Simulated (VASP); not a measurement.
# LiH (I4/mmm) in VASP: notebook, part 2 of 2

VASP 6.6.1. The steps go on from the part before.

### Step 3. Single point, PBEsol (film at in-plane strain -0.005)

File INCAR:

```
SYSTEM = LiH
  PREC = Accurate
  ENCUT = 750
  EDIFF = 1E-6
  ISMEAR = 0
  SIGMA = 0.01
  LREAL = .False.
  LASPH = .True.
  NELM = 120
  ALGO = Normal
  ISIF = 2
  LWAVE = .False.
  LCHARG = .False.
  GGA = PS
  NBANDS = 9
  GGA_COMPAT = .False.
```

File KPOINTS:

```
Automatic mesh
0
Gamma
  10 10 10
  0 0 0
```

File POSCAR:

```
LiH
1.0
    1.9804206283      1.9804206283      0.0000000000
   -1.9804206283      1.9804206283      0.0000000000
    0.0000000000      1.9804206283      1.9921701579
Li H
1 1
Direct
    0.0000000000      0.0000000000      0.0000000000
    0.5000000000      0.5000000000      0.0000000000
```

Potentials or basis: VASP PAW PBE potentials, release 64 (Li_sv, H).

Launch:

```
cat potpaw_PBE.64/Li_sv/POTCAR potpaw_PBE.64/H/POTCAR > POTCAR
mpirun -np 1 vasp_std > vasp.out
```

OUTCAR:

```text
SYSTEM = LiH
   PREC = Accurate
   ENCUT = 750
   EDIFF = 1E-6
   ISMEAR = 0
   LREAL = .False.
   LASPH = .True.
   NELM = 120
   ISIF = 2
   GGA = PS

 ion  position               nearest neighbor table
   1  0.000  0.000  0.000-
   2  0.500  0.500  0.000-

  LATTYP: Found a body centered tetragonal cell.
 ALAT       =     2.8007377117
 C/A-ratio  =     1.4226038729

  Lattice vectors:

 A1 = (   1.9804206283,   0.0000000000,  -1.9921701579)
 A2 = (  -1.9804206283,   0.0000000000,  -1.9921701579)
 A3 = (   0.0000000000,   1.9804206283,   1.9921701579)

Analysis of symmetry for initial positions (statically):
=====================================================================
 Subroutine PRICEL returns:
 Original cell was already a primitive cell.

 Routine SETGRP: Setting up the symmetry group for a
 body centered tetragonal supercell.

 Subroutine GETGRP returns: Found 16 space group operations
 (whereof 16 operations were pure point group operations)
 out of a pool of 16 trial point group operations.

The static configuration has the point symmetry D_4h.

Analysis of symmetry for dynamics (positions and initial velocities):
=====================================================================
 Subroutine PRICEL returns:
 Original cell was already a primitive cell.

 Routine SETGRP: Setting up the symmetry group for a
 body centered tetragonal supercell.

 Subroutine GETGRP returns: Found 16 space group operations
 (whereof 16 operations were pure point group operations)
 out of a pool of 16 trial point group operations.

The dynamic configuration has the point symmetry D_4h.

 Subroutine INISYM returns: Found 16 space group operations
 (whereof 16 operations are pure point group operations),
 and found     1 'primitive' translations

----------------------------------------------------------------------------------------

                                     Primitive cell
[... 115 lines left out ...]
   LORBIT       =      0    0 simple, 1 ext, 2 COOP (PROOUT), +10 PAW based schemes
   GGA     = PS    functional components
   LHFCALC =     F    Hartree Fock is set to
   AEXX    =    0.0000 exact exchange contribution
   IVDW    =     0    specifies the selected vdW correction
   LEPSILON=     F    determine dielectric tensor
   LRPA    =     F    only Hartree local field effects (RPA)
 non-spin polarized calculation
 Gauss-broadening in eV      SIGMA  =   0.01
  energy-cutoff  :      750.00
  volume of cell :       15.63
 maximum number of plane-waves:       746
 NGX is ok and might be reduce to    28

 number of electron       4.0000002 magnetization

 Free energy of the ion-electron system (eV)
  ---------------------------------------------------
  ext. energy  EPLUGINS =         0.00000000
  ---------------------------------------------------
  free energy    TOTEN  =        -6.12108361 eV

  energy without entropy =       -6.12108361  energy(sigma->0) =       -6.12108361

 E-fermi :   0.3627     XC(G=0):  -8.7093

 val. band max:        0.3121163659   @ k =   0.5000   0.5000  -0.0000
 cond. band min:       2.9655160196   @ k =   0.0000   0.0000   0.5000
 fundamental gap:      2.6533996537
 Fermi energy:         0.3626920042

 k-point     1 :       0.0000    0.0000    0.0000
  band No.  band energies     occupation
      1     -43.3708      2.00000
      2      -5.3685      2.00000
      3      16.7766      0.00000
      4      18.3114      0.00000
      5      18.3115      0.00000
      6      18.3626      0.00000
      7      22.9792      0.00000
      8      23.0129      0.00000
      9      23.0129      0.00000
[... 265 lines left out ...]
 k-point    24 :       0.4000    0.3000    0.0000
  band No.  band energies     occupation
      1     -43.3017      2.00000
      2      -0.7943      2.00000
      3       4.8420      0.00000
      4       7.8463      0.00000
      5      12.7801      0.00000
      6      16.5422      0.00000
      7      23.3904      0.00000
      8      27.3856      0.00000
      9      30.5184      0.00000

 [... further k-points ...]

------------------------ aborting loop because EDIFF is reached ----------------------------------------

  FORCE on cell =-STRESS in cart. coord.  units (eV):
  Direction    XX          YY          ZZ          XY          YZ          ZX
  --------------------------------------------------------------------------------------
  -------------------------------------------------------------------------------------
  Total        0.0387363      0.0387363     -0.0089204      0.0000000     -0.0000000     -0.0000000
  in kB        3.9715292      3.9715292     -0.9145819      0.0000000     -0.0000000     -0.0000000
  external PRESSURE =       2.3428255 kB  Pullay stress =       0.0000000 kB

 VOLUME and BASIS-vectors are now :
 -----------------------------------------------------------------------------
  energy-cutoff  :      750.00
  volume of cell :       15.63
      direct lattice vectors                 reciprocal lattice vectors
     1.980420628  1.980420628  0.000000000     0.252471618  0.252471618 -0.250982577
    -1.980420628  1.980420628  0.000000000    -0.252471618  0.252471618 -0.250982577
     0.000000000  1.980420628  1.992170158     0.000000000  0.000000000  0.501965154

 POSITION                                       TOTAL-FORCE (eV/Angst)
 -----------------------------------------------------------------------------------
      0.00000      0.00000      0.00000         0.000000     -0.000000      0.000000
      0.00000      1.98042      0.00000        -0.000000      0.000000      0.000000
 -----------------------------------------------------------------------------------
    total drift:                               -0.000000      0.000000     -0.000000

  FREE ENERGIE OF THE ION-ELECTRON SYSTEM (eV)
  ---------------------------------------------------
  free  energy   TOTEN  =        -6.1210836083 eV

  energy  without entropy=       -6.1210836083  energy(sigma->0) =       -6.12108361
```

stdout:

```text
POSCAR found type information on POSCAR LiH
 POSCAR found :  2 types and       2 ions
 scaLAPACK will be used
 -----------------------------------------------------------------------------
|                                                                             |
|                                                                             |
|     You enforced a specific xc type in the INCAR file but a different       |
|     I HOPE YOU KNOW WHAT YOU ARE DOING!                                     |
|                                                                             |
 -----------------------------------------------------------------------------

 LDA part: xc-table for (Slater+PW92), standard interpolation
 POSCAR, INCAR and KPOINTS ok, starting setup
 FFT: planning ... GRIDC
 FFT: planning ... GRID_SOFT
 FFT: planning ... GRID
 WAVECAR not read
 entering main loop
```

It took 11 s on 1 thread of Intel Xeon Platinum 8488C (Sapphire Rapids), shared host; peak memory 0.16 GiB.

What came out:

| Quantity | Value |
| --- | --- |
| Free energy | -6.1211 eV |
| Pressure | 0.2 GPa |
| Band gap on the k mesh | 2.65 eV (least direct gap 2.70 eV) |

Caveat: the cell differs from its parent crystal (film at in-plane strain -0.005); the PAW data sets were made with another functional, which shifts forces and pressure a little. A k mesh can miss the band edges.
